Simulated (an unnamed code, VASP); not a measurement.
**AlNi5 in VASP and in the unnamed code**

INCAR

```
SYSTEM = AlNi5
ALGO = Normal
EDIFF = 1E-6
ENCUT = 520
GGA = PE
ISIF = 2
ISMEAR = 0
ISPIN = 2
KPAR = 4
LASPH = .True.
LCHARG = .True.
LMAXMIX = 4
LORBIT = 11
LREAL = .False.
LVHAR = .True.
LWAVE = .False.
MAGMOM = 0 0 -0.66 -0.66 -0.2 -0.2 -0.2 -0.2 -0.66 -0.66 -0.77 -0.77
NBANDS = 69
NELM = 150
PREC = Accurate
SIGMA = 0.2
```

Contents of KPOINTS:

```
k-points
0
Gamma
  8 6 2
  0 0 0
```

The input POSCAR:

```
AlNi5
1.0
    2.5700213218      0.0000000000      0.0000000000
    0.0000000001      4.4514075059      0.0000000000
    0.0000000000      0.0000000000     11.9620265274
Al Ni
2 10
Direct
    1.0000000000      0.0000000000      0.0000000000
    0.5000000000      0.5000000000      0.0000000000
    0.5000000000      0.1666666667      0.6658763964
    1.0000000000      0.6666666667      0.6658763964
    1.0000000000      0.3333333333      0.8356735376
    0.5000000000      0.8333333333      0.8356735376
    0.5000000000      0.1666666667      0.1643264624
    1.0000000000      0.6666666667      0.1643264624
    1.0000000000      0.3333333333      0.3341236036
    0.5000000000      0.8333333333      0.3341236036
    1.0000000000      0.0000000000      0.5000000000
    0.5000000000      0.5000000000      0.5000000000
```

Input for the unnamed code:

```yaml
crystal:
  lattice:
    - [2.5700213218, 0.0, 0.0]
    - [1.0e-10, 4.4514075059, 0.0]
    - [0.0, 0.0, 11.9620265274]
  atoms:
    - { symbol: Al, position: [1.0, 0.0, 0.0] }
    - { symbol: Al, position: [0.5, 0.5, 0.0] }
    - { symbol: Ni, position: [0.5, 0.1666666667, 0.6658763964], spin: -0.66 }
    - { symbol: Ni, position: [1.0, 0.6666666667, 0.6658763964], spin: -0.66 }
    - { symbol: Ni, position: [1.0, 0.3333333333, 0.8356735376], spin: -0.2 }
    - { symbol: Ni, position: [0.5, 0.8333333333, 0.8356735376], spin: -0.2 }
    - { symbol: Ni, position: [0.5, 0.1666666667, 0.1643264624], spin: -0.2 }
    - { symbol: Ni, position: [1.0, 0.6666666667, 0.1643264624], spin: -0.2 }
    - { symbol: Ni, position: [1.0, 0.3333333333, 0.3341236036], spin: -0.66 }
    - { symbol: Ni, position: [0.5, 0.8333333333, 0.3341236036], spin: -0.66 }
    - { symbol: Ni, position: [1.0, 0.0, 0.5], spin: -0.77 }
    - { symbol: Ni, position: [0.5, 0.5, 0.5], spin: -0.77 }
basis:
  ecutwfc: 420
kpoints:
  mp_grid: { grid: [8, 6, 2] }
hamiltonian:
  xc: pbe
scf:
  occupations: { method: gaussian, width: 0.2 }
  lower_state_search: "off"
output:
  forces: true
  stress: true
  eigenvalues: true
  populations: true
magnetization:
  spin_polarized: true
```

Alike in both runs: task single point; functional PBE; k mesh 8 × 6 × 2; occupations gaussian, width 0.2 eV; collinear spin.

|  | VASP | unnamed code |
| --- | --- | --- |
| version | VASP 6.6.1 | unnamed code |
| potentials or method | VASP PAW PBE potentials, release 64 (Al, Ni) | scalar-relativistic, plane waves, PAW |
| plane-wave cutoff (eV) | 520 | 420 |
| valence electrons in the cell | 106 | 186 |

```csv
,VASP,unnamed code,unnamed code less VASP
gap on the k mesh at the Fermi level (eV),none,none,-
pressure (GPa),0.5,0.2,-0.30
"traceless stress, the component that is largest in VASP (GPa)",-0.14,-0.17,-0.036
rms of the force components (eV/Å),0.007,0.005,-0.0026
net moment per atom (μB),0.35,0.36,+0.008
size of the moment on the site where the two differ most (μB),0.66,0.70,+0.037
```

Site moments also hang on the region over which each program counts them. Atom by atom the forces differ by 0.004 eV/Å (rms over components). A gap of «none» marks a metal or a gap that the smearing closes. VASP's potentials hold 106 valence electrons a cell and the unnamed code's 186, so a difference there can come from the potentials and not from the codes.

How long it took:

|  | VASP | unnamed code |
| --- | --- | --- |
| wall time | not given | 40 s |
| run on | 4 cores (one MPI rank each) | 4 threads |
| processor | Intel Xeon Platinum 8488C (Sapphire Rapids) | Arm Neoverse V2 |
| launch command | `mpirun -np 4 vasp_std > vasp.out` | `dft run input.yaml --threads 4 --pin off --max-ram 8192MiB --backend cpu --events-out ev --progress --plain --runs-dir out` |

Each run was timed once on a host shared with other jobs, which can slow it. A run may also have computed things that aren't shown. The unnamed code was a development build. These times show the scale of the cost.
